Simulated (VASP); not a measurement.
# InSb4 (Im-3m) in VASP: single point with PBE

Aim: the single point of InSb4 with PBE.

Program: VASP 6.6.1. These are calculated values, not measurements. Logs are shortened: lines on timing, memory, paths and dates and some standing lists are left out, and cuts for length are marked.

**1. The cell of the first run**

It takes space group Im-3m (No. 229, cubic). The conventional cell has a = 6.903 Å, b = 6.903 Å, c = 6.903 Å, α = 90.00°, β = 90.00°, γ = 90.00°. Within 3.9 Å of In (site symmetry m-3m) lie 8 Sb at 2.99 Å. Within 3.9 Å of Sb (site symmetry -3m) lie 2 In at 2.99 Å and 6 Sb at 3.45 Å. Sb (site symmetry -3m) has 2 In at 2.99 Å and 6 Sb at 3.45 Å within 3.9 Å.

**2. Single point, PBE**

Input file INCAR:

```
PREC     = Accurate       # precision mode
ENCUT    = 500            # plane-wave cutoff, eV
EDIFF    = 1E-6           # SCF threshold, eV
ISMEAR   = 0              # smearing method
SIGMA    = 0.2            # smearing width, eV
LREAL    = False          # projectors in reciprocal space
LASPH    = True           # aspherical terms in the spheres
NELM     = 120            # most SCF steps
ALGO     = Normal         # electronic algorithm
ISIF     = 2              # what is computed and relaxed
LWAVE    = False          # write WAVECAR
LCHARG   = False          # write CHGCAR
GGA      = PE             # functional
NBANDS   = 44             # bands
GGA_COMPAT= False
```

Input file KPOINTS:

```
Automatic mesh
0
Gamma
  4 4 2
```

Input file POSCAR:

```
InSb4
1.0
   -3.4514310022      3.4514310022      3.4514310022
    3.4514310022     -3.4514310022      3.4514310022
    6.9028620044      6.9028620044      0.0000000000
In Sb
2 8
Direct
    0.5000000000      0.5000000000      0.5000000000
    0.0000000000      0.0000000000      0.0000000000
    0.2500000000      0.2500000000      0.2500000000
    0.7500000000      0.7500000000      0.7500000000
    0.7500000000      0.7500000000      0.2500000000
    0.2500000000      0.2500000000      0.7500000000
    0.0000000000      0.5000000000      1.0000000000
    0.5000000000      1.0000000000      0.5000000000
    0.5000000000      0.0000000000      0.0000000000
    1.0000000000      0.5000000000      0.5000000000
```

Potentials or basis: VASP PAW PBE potentials, release 64 (In_d, Sb).

Started as:

```bash
cat potpaw_PBE.64/In_d/POTCAR potpaw_PBE.64/Sb/POTCAR > POTCAR
mpirun -np 1 vasp_std > vasp.out
```

OUTCAR:

```text
PREC = Accurate
   ENCUT = 500
   EDIFF = 1E-6
   ISMEAR = 0
   LREAL = False
   LASPH = True
   NELM = 120
   ISIF = 2
   GGA = PE

 ion  position               nearest neighbor table
   1  0.500  0.500  0.500-   3 2.99   4 2.99   5 2.99   6 2.99   8 2.99  10 2.99   8 2.99  10 2.99

   2  0.000  0.000  0.000-   3 2.99   4 2.99   5 2.99   6 2.99   7 2.99   9 2.99   7 2.99   9 2.99

   3  0.250  0.250  0.250-   1 2.99   2 2.99   5 3.45   7 3.45   8 3.45   9 3.45  10 3.45   5 3.45

   4  0.750  0.750  0.750-   1 2.99   2 2.99   6 3.45   7 3.45   8 3.45   9 3.45  10 3.45   6 3.45

   5  0.750  0.750  0.250-   1 2.99   2 2.99   3 3.45   7 3.45   8 3.45   9 3.45  10 3.45   3 3.45

   6  0.250  0.250  0.750-   1 2.99   2 2.99   4 3.45   7 3.45   8 3.45   9 3.45  10 3.45   4 3.45

   7  0.000  0.500  0.000-   2 2.99   2 2.99   4 3.45   5 3.45   6 3.45   9 3.45   3 3.45   9 3.45

   8  0.500  0.000  0.500-   1 2.99   1 2.99   4 3.45   5 3.45   6 3.45  10 3.45   3 3.45  10 3.45

   9  0.500  0.000  0.000-   2 2.99   2 2.99   4 3.45   5 3.45   6 3.45   7 3.45   3 3.45   7 3.45

  10  0.000  0.500  0.500-   1 2.99   1 2.99   4 3.45   5 3.45   6 3.45   8 3.45   3 3.45   8 3.45

  LATTYP: Found a base centered orthorhombic cell.
 ALAT       =     6.9028620044
 B/A-ratio  =     1.4142135624
 C/A-ratio  =     1.4142135624

  Lattice vectors:

 A1 = (  -3.4514310022,   3.4514310022,   3.4514310022)
 A2 = (   3.4514310022,  -3.4514310022,   3.4514310022)
 A3 = (   6.9028620044,   6.9028620044,   0.0000000000)

Analysis of symmetry for initial positions (statically):
=====================================================================
 Subroutine PRICEL returns following result:

  LATTYP: Found a body centered cubic cell.
 ALAT       =     6.9028620044

  Lattice vectors:

 A1 = (  -3.4514310022,   3.4514310022,  -3.4514310022)
 A2 = (  -3.4514310022,  -3.4514310022,   3.4514310022)
 A3 = (   3.4514310022,   3.4514310022,   3.4514310022)

   2 primitive cells build up your supercell.

 Routine SETGRP: Setting up the symmetry group for a
 base centered orthorhombic supercell.

 Subroutine GETGRP returns: Found  8 space group operations
 (whereof  8 operations were pure point group operations)
 out of a pool of  8 trial point group operations.

The static configuration has the point symmetry D_2h.

Analysis of symmetry for dynamics (positions and initial velocities):
=====================================================================
 Subroutine PRICEL returns following result:

  LATTYP: Found a body centered cubic cell.
 ALAT       =     6.9028620044

  Lattice vectors:

 A1 = (  -3.4514310022,   3.4514310022,  -3.4514310022)
 A2 = (  -3.4514310022,  -3.4514310022,   3.4514310022)
 A3 = (   3.4514310022,   3.4514310022,   3.4514310022)

   2 primitive cells build up your supercell.

 Routine SETGRP: Setting up the symmetry group for a
 base centered orthorhombic supercell.

 Subroutine GETGRP returns: Found  8 space group operations
 (whereof  8 operations were pure point group operations)
 out of a pool of  8 trial point group operations.

The dynamic configuration has the point symmetry D_2h.

 Subroutine INISYM returns: Found  8 space group operations
 (whereof  8 operations are pure point group operations),
 and found     2 'primitive' translations

----------------------------------------------------------------------------------------

                                     Primitive cell

  volume of cell :     164.4590

  direct lattice vectors                    reciprocal lattice vectors
    -3.451431002  3.451431002 -3.451431002    -0.144867448  0.144867448  0.000000000
    -3.451431002 -3.451431002  3.451431002    -0.144867448  0.000000000  0.144867448
     3.451431002  3.451431002  3.451431002     0.000000000  0.144867448  0.144867448

  length of vectors
     5.978053855  5.978053855  5.978053855     0.204873509  0.204873509  0.204873509

  position of ions in fractional coordinates (direct lattice)
     0.000000000  0.000000000  0.000000000
     0.000000000  0.000000000  0.500000000
     0.000000000  0.500000000  0.000000000
     0.500000000  0.000000000  0.000000000
     0.500000000  0.500000000  0.500000000

  ion indices of the primitive-cell ions
   primitive index   ion index
                 1           1
                 2           3
                 3           5
                 4           8
                 5          10

----------------------------------------------------------------------------------------

 KPOINTS: Automatic mesh

Automatic generation of k-mesh.
 Grid dimensions read from file:
 generate k-points for:    4    4    2

 Generating k-lattice:

  Cartesian coordinates                     Fractional coordinates (reciprocal lattice)
    -0.018108431  0.018108431  0.036216862     0.250000000  0.000000000  0.000000000
     0.018108431 -0.018108431  0.036216862     0.000000000  0.250000000  0.000000000
     0.036216862  0.036216862  0.000000000     0.000000000  0.000000000  0.500000000

  Length of vectors
     0.044356416  0.044356416  0.051218377

  Shift w.r.t. Gamma in fractional coordinates (k-lattice)
     0.000000000  0.000000000  0.000000000

 Subroutine IBZKPT returns following result:
 ===========================================

 Found     14 irreducible k-points:

 Following reciprocal coordinates:
            Coordinates               Weight
  0.000000  0.000000  0.000000      1.000000
  0.250000  0.000000  0.000000      4.000000
  0.500000  0.000000  0.000000      2.000000
  0.250000  0.250000  0.000000      2.000000
  0.500000  0.250000  0.000000      4.000000
 -0.250000  0.250000  0.000000      2.000000
  0.500000  0.500000  0.000000      1.000000
  0.000000  0.000000  0.500000      1.000000
  0.250000  0.000000  0.500000      4.000000
  0.500000  0.000000  0.500000      2.000000
  0.250000  0.250000  0.500000      2.000000
  0.500000  0.250000  0.500000      4.000000
 -0.250000  0.250000  0.500000      2.000000
  0.500000  0.500000  0.500000      1.000000
   k-points           NKPTS =     14   k-points in BZ     NKDIM =     14   number of bands    NBANDS=     44
   number of dos      NEDOS =    301   number of ions     NIONS =     10
   total plane-waves  NPLWV = 165888
   dimension x,y,z NGX =    48 NGY =   48 NGZ =   72
   dimension x,y,z NGXF=    96 NGYF=   96 NGZF=  144
   ions per type =               2   8
   NGX,Y,Z   is equivalent  to a cutoff of  13.35, 13.35, 12.26 a.u.
   NGXF,Y,Z  is equivalent  to a cutoff of  26.70, 26.70, 24.52 a.u.
 SYSTEM =  unknown system
   PREC   = accura    normal or accurate (medium, high low for compatibility)
   ISTART =      0    job   : 0-new  1-cont  2-samecut
   ICHARG =      2    charge: 1-file 2-atom 10-const
   ISPIN  =      1    spin polarized calculation?
   LNONCOLLINEAR =      F non collinear calculations
   LSORBIT =      F    spin-orbit coupling
   LASPH  =      T    aspherical Exc in radial PAW
   ENCUT  =  500.0 eV  36.75 Ry    6.06 a.u.  10.90 10.90 17.80*2*pi/ulx,y,z
   NELM   =    120;   NELMIN=  2; NELMDL= -5     # of ELM steps
   EDIFF  = 0.1E-05   stopping-criterion for ELM
   LREAL  =      F    real-space projection
   EDIFFG = 0.1E-04   stopping-criterion for IOM
   NSW    =      0    number of steps for IOM
   IBRION =     -1    ionic relax: 0-MD 1-quasi-New 2-CG
   NFREE  =      0    steps in history (QN), initial steepest desc. (CG)
   ISIF   =      2    stress and relaxation
   ISYM   =      2    0-nonsym 1-usesym 2-fastsym
   POTIM  = 0.5000    time-step for ionic-motion
   TEBEG  =    0.0;   TEEND  =   0.0 temperature during run
   PSTRESS=    0.0 pullay stress
   NELECT =      66.0000    total number of electrons
   NUPDOWN=      -1.0000    fix difference up-down
   EMIN   =  10.00;   EMAX   =-10.00  energy-range for DOS
   EFERMI =   0.00;   METHOD = LEGACY
   ISMEAR =     0;   SIGMA  =   0.20  broadening in eV -4-tet -1-fermi 0-gaus
   EFERMI_NEDOS =   21; number of points for ismear=-14 and -15
   IALGO  =     38    algorithm
   IMIX   =      4    mixing-type and parameters
     AMIX     =   0.40;   BMIX     =  1.00
     AMIX_MAG =   1.60;   BMIX_MAG =  1.00
  volume/ion in A,a.u.               =      32.89       221.96
  Fermi-wavevector in a.u.,A,eV,Ry     =   0.958430  1.811170 12.498143  0.918588
  Thomas-Fermi vector in A             =   2.087536
   LORBIT       =      0    0 simple, 1 ext, 2 COOP (PROOUT), +10 PAW based schemes
   GGA     = PE    functional components
   LHFCALC =     F    Hartree Fock is set to
   AEXX    =    0.0000 exact exchange contribution
   IVDW    =     0    specifies the selected vdW correction
   LEPSILON=     F    determine dielectric tensor
   LRPA    =     F    only Hartree local field effects (RPA)
 non-spin polarized calculation
 Gauss-broadening in eV      SIGMA  =   0.20
  energy-cutoff  :      500.00
  volume of cell :      328.92
 maximum number of plane-waves:      8410
 NGX is ok and might be reduce to    48

 number of electron      66.0000006 magnetization

 Free energy of the ion-electron system (eV)
  ---------------------------------------------------
  ext. energy  EPLUGINS =         0.00000000
  ---------------------------------------------------
  free energy    TOTEN  =       -34.89470875 eV

  energy without entropy =      -34.80801738  energy(sigma->0) =      -34.85136306

 E-fermi :   5.7950     XC(G=0):  -9.1161

 val. band max:        5.7012650309   @ k =   0.5000   0.0000   0.0000
 cond. band min:       5.8746189629   @ k =   0.5000   0.5000   0.0000
 fundamental gap:      0.1733539320
 Fermi energy:         5.7949926244

 k-point     1 :       0.0000    0.0000    0.0000
  band No.  band energies     occupation
      1      -8.9991      2.00000
      2      -8.9968      2.00000
      3      -8.9960      2.00000
      4      -8.9878      2.00000
      5      -8.9824      2.00000
      6      -8.9790      2.00000
[... 36 lines left out ...]
     43       8.4311      0.00000
     44       8.6942      0.00000

 k-point     2 :       0.2500    0.0000    0.0000
  band No.  band energies     occupation
      1      -8.9957      2.00000
      2      -8.9954      2.00000
      3      -8.9939      2.00000
      4      -8.9833      2.00000
      5      -8.9829      2.00000
      6      -8.9799      2.00000
[... 36 lines left out ...]
     43       8.9633      0.00000
     44       9.1671      0.00000

 k-point     3 :       0.5000    0.0000    0.0000
  band No.  band energies     occupation
      1      -8.9938      2.00000
      2      -8.9938      2.00000
      3      -8.9903      2.00000
      4      -8.9903      2.00000
      5      -8.9765      2.00000
      6      -8.9765      2.00000
[... 36 lines left out ...]
     43       7.8832      0.00000
     44       7.8832      0.00000

 k-point     4 :       0.2500    0.2500    0.0000
  band No.  band energies     occupation
      1      -8.9907      2.00000
      2      -8.9900      2.00000
      3      -8.9899      2.00000
      4      -8.9892      2.00000
      5      -8.9817      2.00000
      6      -8.9796      2.00000
[... 412 lines left out ...]
     43       8.3681      0.00000
     44       8.3681      0.00000

 k-point    13 :      -0.2500    0.2500    0.5000
  band No.  band energies     occupation
      1      -8.9897      2.00000
      2      -8.9897      2.00000
      3      -8.9881      2.00000
      4      -8.9881      2.00000
      5      -8.9809      2.00000
      6      -8.9809      2.00000
[... 36 lines left out ...]
     43       9.5286      0.00000
     44       9.6164      0.00000

 k-point    14 :       0.5000    0.5000    0.5000
  band No.  band energies     occupation
      1      -8.9905      2.00000
      2      -8.9905      2.00000
      3      -8.9792      2.00000
      4      -8.9792      2.00000
      5      -8.9771      2.00000
      6      -8.9771      2.00000
[... 36 lines left out ...]
     43       8.6445      0.00000
     44       8.6457      0.00000

------------------------ aborting loop because EDIFF is reached ----------------------------------------

  FORCE on cell =-STRESS in cart. coord.  units (eV):
  Direction    XX          YY          ZZ          XY          YZ          ZX
  --------------------------------------------------------------------------------------
  -------------------------------------------------------------------------------------
  Total       -0.6348475     -0.6348475      0.8222561      0.0191757      0.0000000     -0.0000000
  in kB       -3.0923768     -3.0923768      4.0052546      0.0934061      0.0000000     -0.0000000
  external PRESSURE =      -0.7264996 kB  Pullay stress =       0.0000000 kB

 VOLUME and BASIS-vectors are now :
 -----------------------------------------------------------------------------
  energy-cutoff  :      500.00
  volume of cell :      328.92
      direct lattice vectors                 reciprocal lattice vectors
    -3.451431002  3.451431002  3.451431002    -0.072433724  0.072433724  0.144867448
     3.451431002 -3.451431002  3.451431002     0.072433724 -0.072433724  0.144867448
     6.902862004  6.902862004  0.000000000     0.072433724  0.072433724  0.000000000

 POSITION                                       TOTAL-FORCE (eV/Angst)
 -----------------------------------------------------------------------------------
      3.45143      3.45143      3.45143         0.000000      0.000000     -0.000000
      0.00000      0.00000      0.00000         0.000000      0.000000     -0.000000
      1.72572      1.72572      1.72572        -0.000000      0.000000      0.000000
      5.17715      5.17715      5.17715         0.000000      0.000000     -0.000000
      1.72572      1.72572      5.17715        -0.000000     -0.000000     -0.000000
      5.17715      5.17715      1.72572         0.000000     -0.000000      0.000000
      1.72572     -1.72572      1.72572        -0.000000     -0.000000      0.000000
      1.72572      5.17715      1.72572        -0.000000      0.000000      0.000000
     -1.72572      1.72572      1.72572        -0.000000     -0.000000      0.000000
      5.17715      1.72572      1.72572         0.000000     -0.000000      0.000000
 -----------------------------------------------------------------------------------
    total drift:                               -0.000000      0.000000     -0.000000

  FREE ENERGIE OF THE ION-ELECTRON SYSTEM (eV)
  ---------------------------------------------------
  free  energy   TOTEN  =       -34.8947087501 eV

  energy  without entropy=      -34.8080173776  energy(sigma->0) =      -34.85136306
```

Wall time 5.3 min (1 thread of Intel Xeon 8481C, shared host); peak memory 0.49 GiB.

Results:

| Item | Value |
| --- | --- |
| Free energy | -34.8947 eV |
| Pressure | -0.1 GPa |
| Band gap on the k mesh | zero (bands 33 and 34 overlap by 1.98 eV) |

Caveat: spin-orbit coupling is left out, which moves the levels of the heavy elements.

The gap in the log of VASP goes by the Fermi energy; the results here count the filled bands.